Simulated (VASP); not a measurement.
Here is a VASP 6.6.1 calculation.

INCAR

```
ALGO     = Normal         # electronic algorithm
EDIFF    = 1E-6           # SCF threshold, eV
EDIFFG   = -0.04          # ionic threshold
ENCUT    = 600            # plane-wave cutoff, eV
GGA      = PE             # functional
IBRION   = 2              # ionic algorithm
ISIF     = 3              # what is computed and relaxed
ISMEAR   = 0              # smearing method
LASPH    = True           # aspherical terms in the spheres
LCHARG   = False          # write CHGCAR
LREAL    = False          # projectors in reciprocal space
LWAVE    = False          # write WAVECAR
NELM     = 80             # most SCF steps
NSW      = 90             # ionic steps
PREC     = Accurate       # precision mode
SIGMA    = 0.1            # smearing width, eV
```

File KPOINTS:

```
k-points
0
Gamma
  6 6 1
```

POSCAR

```
Si3C2
1.0
    2.7040217200      0.0000000000      0.0000000000
   -1.3520108600      2.3417515000      0.0000000000
    0.0000000000      0.0000000000     22.4935825300
Si C
6 4
Direct
    0.3333333300      0.6666666700      0.2500000000
    0.3333333300      0.6666666700      0.6500000000
    0.3333333300      0.6666666700      0.8500000000
    0.6666666700      0.3333333300      0.1500000000
    0.6666666700      0.3333333300      0.3500000000
    0.6666666700      0.3333333300      0.7500000000
    0.3333333300      0.6666666700      0.0500000000
    0.3333333300      0.6666666700      0.4500000000
    0.6666666700      0.3333333300      0.5500000000
    0.6666666700      0.3333333300      0.9500000000
```

Potentials or basis: VASP PAW PBE potentials, release 64 (Si, C).

Command:

```bash
$ cat potpaw_PBE.64/Si/POTCAR potpaw_PBE.64/C/POTCAR > POTCAR
$ mpirun -np 1 vasp_std > vasp.out
```

(1) Estimate the band gap on the k mesh.

(2) What does it give for the relaxed volume?

Answers

(1) zero (bands 20 and 21 overlap by 3.34 eV).

(2) 13.66 Å³/atom.

Caveat: the k points lie up to 0.39 Å⁻¹ apart in the final cell, too coarse for converged energies and pressures of a metal; a cell axis changed by over 15 % at a fixed basis, so the end point is rough.

The PBE cell relaxation behind this (10 atoms in its input) took 10 min (wall time) on one MPI rank of Intel Xeon 6975P-C (Granite Rapids). The host was shared, so the time is rough.
